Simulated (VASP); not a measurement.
# Be2I3 (P6/mmm) in VASP: notebook

The runs below take Be2I3 through single point, relaxation of cell and atoms, with PBE.

All numbers are computed with VASP 6.6.1; they aren't measurements. Logs are shortened: lines on timing, memory, paths and dates and some standing lists are left out, and cuts for length are marked.

**1. The cell of the first run**

Symmetry: P6/mmm, No. 191, hexagonal system. Conventional cell: a = 6.612 Å, b = 6.612 Å, c = 4.327 Å, α = 90.00°, β = 90.00°, γ = 120.00°. Within 2.9 Å of Be (site symmetry 6mm) lie 2 Be at 2.16 to 2.17 Å. Within 4.4 Å of I (site symmetry mmm) lie 6 I at 3.31 to 4.33 Å and 4 Be at 3.48 Å.

The cell was generated, and may not be a known phase.

**2. Single point, PBE**

File INCAR:

```
SYSTEM = Be2I3
ALGO = Normal
EDIFF = 1E-7
ENCUT = 520
GGA = PE
ISIF = 2
ISMEAR = 0
LASPH = .True.
LCHARG = .False.
LREAL = .False.
LWAVE = .False.
NBANDS = 20
NELM = 80
PREC = Accurate
SIGMA = 0.1
```

File KPOINTS:

```
k-points
0
Gamma
  6 6 10
  0 0 0
```

File POSCAR:

```
Be2I3
1.0
    6.6122512923      0.0000000000      0.0000000000
   -3.3061256462      5.7263775953      0.0000000000
    0.0000000000      0.0000000000      4.3266918005
Be I
2 3
Direct
    0.0000000000      0.0000000000      0.7496429461
    0.0000000000      0.0000000000      0.2503570539
    0.5000000000      0.0000000000      0.0000000000
    0.0000000000      0.5000000000      0.0000000000
    0.5000000000      0.5000000000      0.0000000000
```

Potentials or basis: VASP PAW PBE potentials, release 64 (Be, I).

Started as:

```sh
$ cat potpaw_PBE.64/Be/POTCAR potpaw_PBE.64/I/POTCAR > POTCAR
$ mpirun -np 1 vasp_std > vasp.out
```

OUTCAR:

```text
SYSTEM = Be2I3
   EDIFF = 1E-7
   ENCUT = 520
   GGA = PE
   ISIF = 2
   ISMEAR = 0
   LASPH = .True.
   LREAL = .False.
   NELM = 80
   PREC = Accurate

 ion  position               nearest neighbor table
   1  0.000  0.000  0.750-   2 2.16   2 2.17
   2  0.000  0.000  0.250-   1 2.16   1 2.17
   3  0.500  0.000  0.000-   4 3.31   4 3.31   5 3.31   5 3.31
   4  0.000  0.500  0.000-   3 3.31   3 3.31   5 3.31   5 3.31
   5  0.500  0.500  0.000-   3 3.31   3 3.31   4 3.31   4 3.31

  LATTYP: Found a hexagonal cell.
 ALAT       =     6.6122512923
 C/A-ratio  =     0.6543447321

  Lattice vectors:

 A1 = (   6.6122512923,   0.0000000000,   0.0000000000)
 A2 = (  -3.3061256462,   5.7263775953,   0.0000000000)
 A3 = (   0.0000000000,   0.0000000000,   4.3266918005)

Analysis of symmetry for initial positions (statically):
=====================================================================
 Subroutine PRICEL returns:
 Original cell was already a primitive cell.

 Routine SETGRP: Setting up the symmetry group for a
 hexagonal supercell.

 Subroutine GETGRP returns: Found 24 space group operations
 (whereof 24 operations were pure point group operations)
 out of a pool of 24 trial point group operations.

The static configuration has the point symmetry D_6h.

Analysis of symmetry for dynamics (positions and initial velocities):
=====================================================================
 Subroutine PRICEL returns:
 Original cell was already a primitive cell.

 Routine SETGRP: Setting up the symmetry group for a
 hexagonal supercell.

 Subroutine GETGRP returns: Found 24 space group operations
 (whereof 24 operations were pure point group operations)
 out of a pool of 24 trial point group operations.

The dynamic configuration has the point symmetry D_6h.

 Subroutine INISYM returns: Found 24 space group operations
 (whereof 24 operations are pure point group operations),
 and found     1 'primitive' translations

----------------------------------------------------------------------------------------

                                     Primitive cell

  volume of cell :     163.8269

  direct lattice vectors                    reciprocal lattice vectors
     6.612251292  0.000000000  0.000000000     0.151234422  0.087315234  0.000000000
    -3.306125646  5.726377595  0.000000000     0.000000000  0.174630468  0.000000000
     0.000000000  0.000000000  4.326691800     0.000000000  0.000000000  0.231123465

  length of vectors
     6.612251292  6.612251292  4.326691800     0.174630468  0.174630468  0.231123465

  position of ions in fractional coordinates (direct lattice)
     0.000000000  0.000000000  0.749642946
     0.000000000  0.000000000  0.250357054
     0.500000000  0.000000000  0.000000000
     0.000000000  0.500000000  0.000000000
     0.500000000  0.500000000  0.000000000

  ion indices of the primitive-cell ions
   primitive index   ion index
                 1           1
                 2           2
                 3           3
                 4           4
                 5           5

----------------------------------------------------------------------------------------

 KPOINTS: k-points

Automatic generation of k-mesh.
 Grid dimensions read from file:
 generate k-points for:    6    6   10

 Generating k-lattice:

  Cartesian coordinates                     Fractional coordinates (reciprocal lattice)
     0.025205737  0.014552539  0.000000000     0.166666667 -0.000000000  0.000000000
     0.000000000  0.029105078  0.000000000     0.000000000  0.166666667  0.000000000
     0.000000000  0.000000000  0.023112346     0.000000000  0.000000000  0.100000000

  Length of vectors
     0.029105078  0.029105078  0.023112346

  Shift w.r.t. Gamma in fractional coordinates (k-lattice)
     0.000000000  0.000000000  0.000000000

 Subroutine IBZKPT returns following result:
 ===========================================

 Found     42 irreducible k-points:

 Following reciprocal coordinates:
            Coordinates               Weight
  0.000000  0.000000  0.000000      1.000000
  0.166667 -0.000000  0.000000      6.000000
  0.333333 -0.000000  0.000000      6.000000
  0.500000  0.000000  0.000000      3.000000
  0.166667  0.166667  0.000000      6.000000
  0.333333  0.166667  0.000000     12.000000
[... 16 lines left out ...]
  0.166667 -0.000000  0.300000     12.000000
  0.333333 -0.000000  0.300000     12.000000
 [... further k-points ...]
   k-points           NKPTS =     42   k-points in BZ     NKDIM =     42   number of bands    NBANDS=     20
   number of dos      NEDOS =    301   number of ions     NIONS =      5
   total plane-waves  NPLWV =  80000
   dimension x,y,z NGX =    50 NGY =   50 NGZ =   32
   dimension x,y,z NGXF=   100 NGYF=  100 NGZF=   64
   ions per type =               2   3
   NGX,Y,Z   is equivalent  to a cutoff of  12.57, 12.57, 12.30 a.u.
   NGXF,Y,Z  is equivalent  to a cutoff of  25.14, 25.14, 24.59 a.u.
 SYSTEM =  Be2I3
   PREC   = accura    normal or accurate (medium, high low for compatibility)
   ISTART =      0    job   : 0-new  1-cont  2-samecut
   ICHARG =      2    charge: 1-file 2-atom 10-const
   ISPIN  =      1    spin polarized calculation?
   LNONCOLLINEAR =      F non collinear calculations
   LSORBIT =      F    spin-orbit coupling
   LASPH  =      T    aspherical Exc in radial PAW
   ENCUT  =  520.0 eV  38.22 Ry    6.18 a.u.  12.29 12.29  8.04*2*pi/ulx,y,z
   NELM   =     80;   NELMIN=  2; NELMDL= -5     # of ELM steps
   EDIFF  = 0.1E-06   stopping-criterion for ELM
   LREAL  =      F    real-space projection
   EDIFFG = 0.1E-05   stopping-criterion for IOM
   NSW    =      0    number of steps for IOM
   IBRION =     -1    ionic relax: 0-MD 1-quasi-New 2-CG
   NFREE  =      0    steps in history (QN), initial steepest desc. (CG)
   ISIF   =      2    stress and relaxation
   ISYM   =      2    0-nonsym 1-usesym 2-fastsym
   POTIM  = 0.5000    time-step for ionic-motion
   TEBEG  =    0.0;   TEEND  =   0.0 temperature during run
   PSTRESS=    0.0 pullay stress
   NELECT =      25.0000    total number of electrons
   NUPDOWN=      -1.0000    fix difference up-down
   EMIN   =  10.00;   EMAX   =-10.00  energy-range for DOS
   EFERMI =   0.00;   METHOD = LEGACY
   ISMEAR =     0;   SIGMA  =   0.10  broadening in eV -4-tet -1-fermi 0-gaus
   EFERMI_NEDOS =   21; number of points for ismear=-14 and -15
   IALGO  =     38    algorithm
   IMIX   =      4    mixing-type and parameters
     AMIX     =   0.40;   BMIX     =  1.00
     AMIX_MAG =   1.60;   BMIX_MAG =  1.00
  volume/ion in A,a.u.               =      32.77       221.11
  Fermi-wavevector in a.u.,A,eV,Ry     =   0.874836  1.653199 10.413044  0.765337
  Thomas-Fermi vector in A             =   1.994422
   LORBIT       =      0    0 simple, 1 ext, 2 COOP (PROOUT), +10 PAW based schemes
   GGA     = PE    functional components
   LHFCALC =     F    Hartree Fock is set to
   AEXX    =    0.0000 exact exchange contribution
   IVDW    =     0    specifies the selected vdW correction
   LEPSILON=     F    determine dielectric tensor
   LRPA    =     F    only Hartree local field effects (RPA)
 non-spin polarized calculation
 Gauss-broadening in eV      SIGMA  =   0.10
  energy-cutoff  :      520.00
  volume of cell :      163.83
 maximum number of plane-waves:      4444
 NGX is ok and might be reduce to    50

 number of electron      25.0000003 magnetization

 Free energy of the ion-electron system (eV)
  ---------------------------------------------------
  ext. energy  EPLUGINS =         0.00000000
  ---------------------------------------------------
  free energy    TOTEN  =        -7.93316064 eV

  energy without entropy =       -7.91401910  energy(sigma->0) =       -7.92358987

 E-fermi :   2.7182     XC(G=0):  -7.9974

 val. band max:        2.7121994906   @ k =   0.3333   0.1667   0.2000
 cond. band min:       2.7276462119   @ k =   0.1667  -0.0000   0.1000
 fundamental gap:      0.0154467213
 Fermi energy:         2.7182060096

 k-point     1 :       0.0000    0.0000    0.0000
  band No.  band energies     occupation
      1     -10.9429      2.00000
      2      -9.2443      2.00000
      3      -9.2443      2.00000
      4      -2.8682      2.00000
      5      -1.5898      2.00000
      6      -1.5898      2.00000
[... 12 lines left out ...]
     19       8.6192      0.00000
     20       8.6192      0.00000

 k-point     2 :       0.1667   -0.0000    0.0000
  band No.  band energies     occupation
      1     -10.8679      2.00000
      2      -9.3911      2.00000
      3      -9.2537      2.00000
      4      -2.6047      2.00000
      5      -1.8304      2.00000
      6      -1.3868      2.00000
[... 12 lines left out ...]
     19       8.7545      0.00000
     20       9.1562      0.00000

 k-point     3 :       0.3333   -0.0000    0.0000
  band No.  band energies     occupation
      1     -10.6630      2.00000
      2      -9.7294      2.00000
      3      -9.2721      2.00000
      4      -2.3712      2.00000
      5      -1.5972      2.00000
      6      -0.8116      2.00000
[... 12 lines left out ...]
     19       8.8663      0.00000
     20       9.0711      0.00000

 k-point     4 :       0.5000    0.0000    0.0000
  band No.  band energies     occupation
      1     -10.4821      2.00000
      2      -9.9726      2.00000
      3      -9.2812      2.00000
      4      -2.4386      2.00000
      5      -0.9531      2.00000
      6      -0.1760      2.00000
[... 429 lines left out ...]
 k-point    23 :       0.1667   -0.0000    0.3000
  band No.  band energies     occupation
      1     -10.7808      2.00000
      2      -9.3146      2.00000
      3      -9.1782      2.00000
      4      -2.4959      2.00000
      5      -1.5934      2.00000
      6      -1.2036      2.00000
[... 12 lines left out ...]
     19       7.7557      0.00000
     20       9.4848      0.00000

 k-point    24 :       0.3333   -0.0000    0.3000
  band No.  band energies     occupation
      1     -10.5774      2.00000
      2      -9.6497      2.00000
      3      -9.1959      2.00000
      4      -2.1705      2.00000
      5      -1.4025      2.00000
      6      -0.6301      2.00000
[... 12 lines left out ...]
     19       8.3037      0.00000
     20       9.2504      0.00000

 [... further k-points ...]

------------------------ aborting loop because EDIFF is reached ----------------------------------------

  FORCE on cell =-STRESS in cart. coord.  units (eV):
  Direction    XX          YY          ZZ          XY          YZ          ZX
  --------------------------------------------------------------------------------------
  -------------------------------------------------------------------------------------
  Total        0.0030957      0.0030957      0.0320688     -0.0000000     -0.0000000      0.0000000
  in kB        0.0302747      0.0302747      0.3136231     -0.0000000     -0.0000000      0.0000000
  external PRESSURE =       0.1247242 kB  Pullay stress =       0.0000000 kB

 VOLUME and BASIS-vectors are now :
 -----------------------------------------------------------------------------
  energy-cutoff  :      520.00
  volume of cell :      163.83
      direct lattice vectors                 reciprocal lattice vectors
     6.612251292  0.000000000  0.000000000     0.151234422  0.087315234  0.000000000
    -3.306125646  5.726377595  0.000000000     0.000000000  0.174630468  0.000000000
     0.000000000  0.000000000  4.326691800     0.000000000  0.000000000  0.231123465

 POSITION                                       TOTAL-FORCE (eV/Angst)
 -----------------------------------------------------------------------------------
      0.00000      0.00000      3.24347        -0.000000     -0.000000      0.001513
      0.00000      0.00000      1.08322         0.000000      0.000000     -0.001513
      3.30613      0.00000      0.00000        -0.000000      0.000000     -0.000000
     -1.65306      2.86319      0.00000        -0.000000      0.000000     -0.000000
      1.65306      2.86319      0.00000        -0.000000      0.000000     -0.000000
 -----------------------------------------------------------------------------------
    total drift:                               -0.000000      0.000000     -0.000000

  FREE ENERGIE OF THE ION-ELECTRON SYSTEM (eV)
  ---------------------------------------------------
  free  energy   TOTEN  =        -7.9331606402 eV

  energy  without entropy=       -7.9140191032  energy(sigma->0) =       -7.92358987
```

Run time: 46 s. Hardware: 1 thread of Intel Xeon 6975P-C (Granite Rapids), shared host; peak memory 0.33 GiB.

What came out:

```yaml
Free_energy: -7.9332 eV
Pressure: 0.0 GPa
Band_gap_on_the_k_mesh: zero (an odd number of electrons rules out a gap without spin polarisation)
```

Caveat: spin-orbit coupling is left out, which moves the levels of the heavy elements; an odd number of electrons without spin polarisation forces a metal; a magnetic or distorted state may lie lower.

**3. Relaxation of cell and atoms, PBE**

This run uses another cell than the first one, of 32.47 Å³/atom.

File INCAR:

```
  ALGO = Normal
  EDIFF = 1E-6
  EDIFFG = -0.01
  ENCUT = 600
  GGA = PE
  IBRION = 2
  ISIF = 3
  ISMEAR = 0
  LASPH = True
  LCHARG = False
  LREAL = False
  LWAVE = False
  NELM = 100
  NSW = 100
  PREC = Accurate
  SIGMA = 0.1
```

File KPOINTS:

```
k-points
0
Gamma
  6 6 10
```

File POSCAR:

```
Be2I3
1.0
    6.5794858913      0.0000000000      0.0000000000
   -3.2897429457      5.6980019257      0.0000000000
    0.0000000000      0.0000000000      4.3305938864
Be I
2 3
Direct
    0.0000000000      0.0000000000      0.7493667110
    0.0000000000      0.0000000000      0.2506332890
    0.5000000000      0.0000000000      0.0000000000
    0.0000000000      0.5000000000      0.0000000000
    0.5000000000      0.5000000000      0.0000000000
```

Potentials or basis: VASP PAW PBE potentials, release 64 (Be, I).

Started as:

```sh
$ cat potpaw_PBE.64/Be/POTCAR potpaw_PBE.64/I/POTCAR > POTCAR
$ mpirun -np 1 vasp_std > vasp.out
```

Run time: 1.9 min. Hardware: 1 thread of Intel Xeon 6975P-C (Granite Rapids), shared host; peak memory 0.4 GiB.

The run converged. Its results:

```
Free energy                           : -7.9331 eV
Relaxed volume                        : 32.80 Å³/atom
Relaxed cell                          : a = 6.614 Å, b = 6.614 Å, c = 4.329 Å, α = 90.00°, β = 90.00°, γ = 120.00°
Space group after relaxing (to 0.1 Å) : P6/mmm (No. 191)
Energy gained by relaxing             : 0.4 meV/atom
Ionic steps                           : 3
Pressure after relaxing               : 0.0 GPa
Largest force after relaxing          : 0.006 eV/Å
Band gap on the k mesh                : zero (an odd number of electrons rules out a gap without spin polarisation)
```

Forces on the atoms (eV/Å):
```
Be   0.000  0.000  0.006
Be   0.000  0.000 -0.006
I    0.000  0.000  0.000
I    0.000  0.000  0.000
I    0.000  0.000  0.000
```

Step by step:
```
step  energy change (eV)  largest force (eV/Å)  pressure (GPa)  volume (Å³)
   1              0.0000                0.0130            0.23       162.35
   2             -0.0017                0.0081            0.07       163.45
   3             -0.0018                0.0058           -0.01       163.98
```

Final structure:
```
Be I
1.0
     6.61382    0.00000    0.00000
    -3.30691    5.72774    0.00000
     0.00000    0.00000    4.32858
Be I
2 3
Cartesian
  0.0000 0.0000 3.2446
  0.0000 0.0000 1.0840
  3.3069 0.0000 0.0000
  -1.6535 2.8639 0.0000
  1.6535 2.8639 0.0000
```

Levels at points of the mesh, in eV from the Fermi level:
```csv
k point,band 10,band 11,band 12,band 13,band 14,band 15
"(0.00, 0.00, 0.00)",-0.82,0.05,0.11,0.64,0.64,3.29
"(0.50, 0.00, 0.00)",-1.44,-1.09,-0.86,0.38,0.66,1.05
"(0.00, 0.00, 0.50)",-1.96,-1.28,0.17,0.84,0.84,2.20
"(0.50, 0.00, 0.50)",-2.07,-2.03,-1.53,-0.27,0.77,2.64
```

Caveat: spin-orbit coupling is left out, which moves the levels of the heavy elements; an odd number of electrons without spin polarisation forces a metal; a magnetic or distorted state may lie lower.
